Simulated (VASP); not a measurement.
# MnAs (P6_3/mmc) in VASP: electric field gradients with PBE

Aim: the electric field gradients of MnAs with PBE.

Everything below comes from runs of VASP 6.6.1. Logs are shortened: lines on timing, memory, paths and dates and some standing lists are left out, and cuts for length are marked.

## (1) The cell of the first run

It takes space group P6_3/mmc (No. 194, hexagonal). Conventional cell: a = 3.710 Å, b = 3.710 Å, c = 5.691 Å, α = 90.00°, β = 90.00°, γ = 120.00°. Within 3.4 Å of Mn (site symmetry -3m) lie 6 As at 2.57 Å and 2 Mn at 2.85 Å. As (site symmetry -6m2) has 6 Mn at 2.57 Å within 3.4 Å.

## (2) Electric field gradients, PBE, collinear spin, ferromagnetic start

INCAR

```
SYSTEM = MnAs
PREC     = Accurate       ! precision mode
ENCUT    = 520            ! plane-wave cutoff, eV
EDIFF    = 1E-8           ! SCF threshold, eV
ISMEAR   = -1             ! smearing method
SIGMA    = 0.05           ! smearing width, eV
LREAL    = .False.        ! projectors in reciprocal space
LASPH    = .True.         ! aspherical terms in the spheres
NELM     = 150            ! most SCF steps
ALGO     = Normal         ! electronic algorithm
ISIF     = 2              ! what is computed and relaxed
LWAVE    = .False.        ! write WAVECAR
LCHARG   = .False.        ! write CHGCAR
ISPIN    = 2              ! spin polarisation
MAGMOM   = 4 4 0 0        ! initial moments
LORBIT   = 11             ! projections on sites
LMAXMIX  = 4              ! l up to which the mixer works
GGA      = PE             ! functional
LEFG     = .True.       
NBANDS   = 30             ! bands
```

KPOINTS

```
Automatic mesh
0
Gamma
  11 11 7
  0 0 0
```

POSCAR

```
MnAs
1.0
    3.7099981605      0.0000000000      0.0000000000
   -1.8549990803      3.2129526550      0.0000000000
    0.0000000000      0.0000000000      5.6910000000
Mn As
2 2
Direct
    0.0000000000      0.0000000000      0.0000000000
    0.0000000000      0.0000000000      0.5000000000
    0.3333333333      0.6666666667      0.2500000000
    0.6666666667      0.3333333333      0.7500000000
```

Potentials or basis: VASP PAW PBE potentials, release 64 (Mn_pv, As).

The run is started by

```console
$ cat potpaw_PBE.64/Mn_pv/POTCAR potpaw_PBE.64/As/POTCAR > POTCAR
$ mpirun -np 1 vasp_std > vasp.out
```

OUTCAR:

```text
SYSTEM = MnAs
   PREC = Accurate
   ENCUT = 520
   EDIFF = 1E-8
   ISMEAR = -1
   LREAL = .False.
   LASPH = .True.
   NELM = 150
   ISIF = 2
   ISPIN = 2
   LORBIT = 11
   GGA = PE

 ion  position               nearest neighbor table
   1  0.000  0.000  0.000-   3 2.57   4 2.57   4 2.57   3 2.57   4 2.57   3 2.57   2 2.85   2 2.85

   2  0.000  0.000  0.500-   3 2.57   4 2.57   4 2.57   3 2.57   4 2.57   3 2.57   1 2.85   1 2.85

   3  0.333  0.667  0.250-   1 2.57   2 2.57   1 2.57   2 2.57   1 2.57   2 2.57
   4  0.667  0.333  0.750-   1 2.57   2 2.57   1 2.57   2 2.57   1 2.57   2 2.57

  LATTYP: Found a hexagonal cell.
 ALAT       =     3.7099981605
 C/A-ratio  =     1.5339630247

  Lattice vectors:

 A1 = (   3.7099981605,   0.0000000000,   0.0000000000)
 A2 = (  -1.8549990803,   3.2129526550,   0.0000000000)
 A3 = (   0.0000000000,   0.0000000000,   5.6910000000)

Analysis of symmetry for initial positions (statically):
=====================================================================
 Subroutine PRICEL returns:
 Original cell was already a primitive cell.

 Routine SETGRP: Setting up the symmetry group for a
 hexagonal supercell.

 Subroutine GETGRP returns: Found 24 space group operations
 (whereof 12 operations were pure point group operations)
 out of a pool of 24 trial point group operations.

The static configuration has the point symmetry D_3d.
 The point group associated with its full space group is D_6h.

Analysis of symmetry for dynamics (positions and initial velocities):
=====================================================================
 Subroutine PRICEL returns:
 Original cell was already a primitive cell.

 Routine SETGRP: Setting up the symmetry group for a
 hexagonal supercell.

 Subroutine GETGRP returns: Found 24 space group operations
 (whereof 12 operations were pure point group operations)
 out of a pool of 24 trial point group operations.

The dynamic configuration has the point symmetry D_3d.
 The point group associated with its full space group is D_6h.

Analysis of structural, dynamic, and magnetic symmetry:
=====================================================================
 Subroutine PRICEL returns:
 Original cell was already a primitive cell.

 Routine SETGRP: Setting up the symmetry group for a
 hexagonal supercell.

 Subroutine GETGRP returns: Found 24 space group operations
 (whereof 12 operations were pure point group operations)
 out of a pool of 24 trial point group operations.

The overall configuration has the point symmetry D_3d.
 The point group associated with its full space group is D_6h.

 Subroutine INISYM returns: Found 24 space group operations
 (whereof 12 operations are pure point group operations),
 and found     1 'primitive' translations

----------------------------------------------------------------------------------------

                                     Primitive cell

  volume of cell :      67.8370

  direct lattice vectors                    reciprocal lattice vectors
     3.709998161  0.000000000  0.000000000     0.269541913  0.155620096  0.000000000
    -1.854999080  3.212952655  0.000000000     0.000000000  0.311240192  0.000000000
     0.000000000  0.000000000  5.691000000     0.000000000  0.000000000  0.175716043

  length of vectors
     3.709998161  3.709998161  5.691000000     0.311240192  0.311240192  0.175716043

  position of ions in fractional coordinates (direct lattice)
     0.000000000  0.000000000  0.000000000
     0.000000000  0.000000000  0.500000000
     0.333333333  0.666666667  0.250000000
     0.666666667  0.333333333  0.750000000

  ion indices of the primitive-cell ions
   primitive index   ion index
                 1           1
                 2           2
                 3           3
                 4           4

----------------------------------------------------------------------------------------

 KPOINTS: Automatic mesh

Automatic generation of k-mesh.
 Grid dimensions read from file:
[... 82 lines left out ...]
   IALGO  =     38    algorithm
   IMIX   =      4    mixing-type and parameters
     AMIX     =   0.40;   BMIX     =  1.00
     AMIX_MAG =   1.60;   BMIX_MAG =  1.00
  volume/ion in A,a.u.               =      16.96       114.45
  Fermi-wavevector in a.u.,A,eV,Ry     =   1.325420  2.504680 23.901868  1.756738
  Thomas-Fermi vector in A             =   2.454882
   LORBIT       =     11    0 simple, 1 ext, 2 COOP (PROOUT), +10 PAW based schemes
   GGA     = PE    functional components
   LHFCALC =     F    Hartree Fock is set to
   AEXX    =    0.0000 exact exchange contribution
   IVDW    =     0    specifies the selected vdW correction
   LEPSILON=     F    determine dielectric tensor
   LRPA    =     F    only Hartree local field effects (RPA)
 spin polarized calculation
  energy-cutoff  :      520.00
  volume of cell :       67.84
 maximum number of plane-waves:      1846
 NGX is ok and might be reduce to    28

 number of electron      35.9999987 magnetization       6.2447889

 Free energy of the ion-electron system (eV)
  ---------------------------------------------------
  ext. energy  EPLUGINS =         0.00000000
  ---------------------------------------------------
  free energy    TOTEN  =       -28.23508809 eV

  energy without entropy =      -28.21470756  energy(sigma->0) =      -28.22489782

 E-fermi :   6.8319     XC(G=0): -11.1669

 val. band max:        6.8301883649   @ k =   0.0000   0.0000   0.0000
 cond. band min:       6.8394888898   @ k =   0.3636   0.1818   0.0000
 fundamental gap:      0.0093005249
 Fermi energy:         6.8319403584

 spin component 1

 k-point     1 :       0.0000    0.0000    0.0000
  band No.  band energies     occupation
      1     -43.1295      1.00000
      2     -43.1295      1.00000
      3     -43.1201      1.00000
      4     -43.1201      1.00000
      5     -42.9336      1.00000
      6     -42.8370      1.00000
[... 781 lines left out ...]
     29      14.6083      0.00000
     30      15.8154      0.00000

 [... further k-points ...]

 spin component 2

 k-point     1 :       0.0000    0.0000    0.0000
  band No.  band energies     occupation
      1     -39.6947      1.00000
      2     -39.6943      1.00000
      3     -39.6943      1.00000
      4     -39.6829      1.00000
      5     -39.6829      1.00000
      6     -39.5815      1.00000
[... 781 lines left out ...]
     29      15.1998      0.00000
     30      16.3195      0.00000

 [... further k-points ...]

------------------------ aborting loop because EDIFF is reached ----------------------------------------

  FORCE on cell =-STRESS in cart. coord.  units (eV):
  Direction    XX          YY          ZZ          XY          YZ          ZX
  --------------------------------------------------------------------------------------
  -------------------------------------------------------------------------------------
  Total       -1.1225619     -1.1225619     -2.1610455      0.0000000      0.0000000      0.0000000
  in kB      -26.5127188    -26.5127188    -51.0396740      0.0000000      0.0000000      0.0000000
  external PRESSURE =     -34.6883705 kB  Pullay stress =       0.0000000 kB

 VOLUME and BASIS-vectors are now :
 -----------------------------------------------------------------------------
  energy-cutoff  :      520.00
  volume of cell :       67.84
      direct lattice vectors                 reciprocal lattice vectors
     3.709998161  0.000000000  0.000000000     0.269541913  0.155620096  0.000000000
    -1.854999080  3.212952655  0.000000000     0.000000000  0.311240192  0.000000000
     0.000000000  0.000000000  5.691000000     0.000000000  0.000000000  0.175716043

 POSITION                                       TOTAL-FORCE (eV/Angst)
 -----------------------------------------------------------------------------------
      0.00000      0.00000      0.00000        -0.000000      0.000000     -0.000000
      0.00000      0.00000      2.84550        -0.000000      0.000000     -0.000000
     -0.00000      2.14197      1.42275         0.000000     -0.000000     -0.000000
      1.85500      1.07098      4.26825        -0.000000      0.000000      0.000000
 -----------------------------------------------------------------------------------
    total drift:                               -0.000000      0.000000      0.000000

  FREE ENERGIE OF THE ION-ELECTRON SYSTEM (eV)
  ---------------------------------------------------
  free  energy   TOTEN  =       -28.2350880884 eV

  energy  without entropy=      -28.2147075609  energy(sigma->0) =      -28.22489782

 Electric field gradients (V/A^2)
---------------------------------------------------------------------
 ion       V_xx      V_yy      V_zz      V_xy      V_xz      V_yz
---------------------------------------------------------------------
   1      19.017    19.010   -38.028    -0.006     0.000    -0.000
   2      19.017    19.010   -38.028    -0.006    -0.000     0.000
   3      -6.476    -6.476    12.952    -0.000     0.000    -0.000
   4      -6.476    -6.476    12.952    -0.000     0.000     0.000
---------------------------------------------------------------------

 Electric field gradients after diagonalization (V/A^2)
 (convention: |V_zz| > |V_xx| > |V_yy|)
----------------------------------------------------------------------
 ion       V_xx      V_yy      V_zz     asymmetry (V_yy - V_xx)/ V_zz
----------------------------------------------------------------------
   1      19.021    19.007   -38.028       0.000
   2      19.021    19.007   -38.028       0.000
   3      -6.477    -6.476    12.952       0.000
   4      -6.477    -6.476    12.952       0.000
----------------------------------------------------------------------

           NMR quadrupolar parameters

 Cq : quadrupolar parameter    Cq=e*Q*V_zz/h
 eta: asymmetry parameters     (V_yy - V_xx)/ V_zz
 Q  : nuclear electric quadrupole moment in mb (millibarn)
----------------------------------------------------------------------
 ion       Cq(MHz)       eta       Q (mb)
----------------------------------------------------------------------
   1      -0.092       0.000       1.000
   2      -0.092       0.000       1.000
   3       0.031       0.000       1.000
   4       0.031       0.000       1.000
----------------------------------------------------------------------

 total charge

# of ion       s       p       d       tot
------------------------------------------
    1        0.279   6.239   5.058  11.576
    2        0.279   6.239   5.058  11.576
    3        1.227   1.508   0.049   2.785
    4        1.227   1.508   0.049   2.785
--------------------------------------------------
tot          3.012  15.495  10.215  28.722

 magnetization (x)

# of ion       s       p       d       tot
------------------------------------------
    1        0.036   0.024   3.131   3.190
    2        0.036   0.024   3.131   3.190
    3        0.010  -0.145   0.008  -0.128
    4        0.010  -0.145   0.008  -0.128
--------------------------------------------------
tot          0.092  -0.242   6.276   6.126
```

Run time: 5.5 min. Hardware: 1 thread of Intel Xeon (Emerald Rapids), shared host; peak memory 0.32 GiB.

What came out:

- Free energy: -28.2351 eV
- Pressure: -3.5 GPa
- Net moment: 6.24 μB per cell
- Site moments: Mn +3.19; As -0.13 μB
- Largest electric field gradient by atom: Mn -38.0; As +13.0 V/Å²
- Valence electrons inside the program's atomic spheres: Mn 11.58; As 2.79

Levels at points of the mesh, in eV from the Fermi level:
Spin up:
| k point | band 19 | band 20 | band 21 | band 22 | band 23 | band 24 |
| --- | --- | --- | --- | --- | --- | --- |
| (0.00, 0.00, 0.00) | -0.49 | 0.56 | 0.56 | 1.49 | 2.85 | 2.85 |
Spin down:
| k point | band 11 | band 12 | band 13 | band 14 | band 15 | band 16 | band 17 | band 18 | band 19 | band 20 |
| --- | --- | --- | --- | --- | --- | --- | --- | --- | --- | --- |
| (0.00, 0.00, 0.00) | -2.85 | -1.15 | -0.14 | -0.14 | 0.00 | 0.00 | 0.50 | 0.50 | 1.26 | 1.26 |

Electric field gradients, principal values (V/Å²):
```
atom   least  middle  greatest (by size)
1 Mn  19.007  19.021             -38.028
2 Mn  19.007  19.021             -38.028
3 As  -6.476  -6.477              12.952
4 As  -6.476  -6.477              12.952
```

Caveat: the cell stands under tension; without QUAD_EFG the Cq values of the log hold for a quadrupole moment of 1 mb, not for the nuclei; the run started ferromagnetic, and an antiferromagnetic order may lie lower in energy.
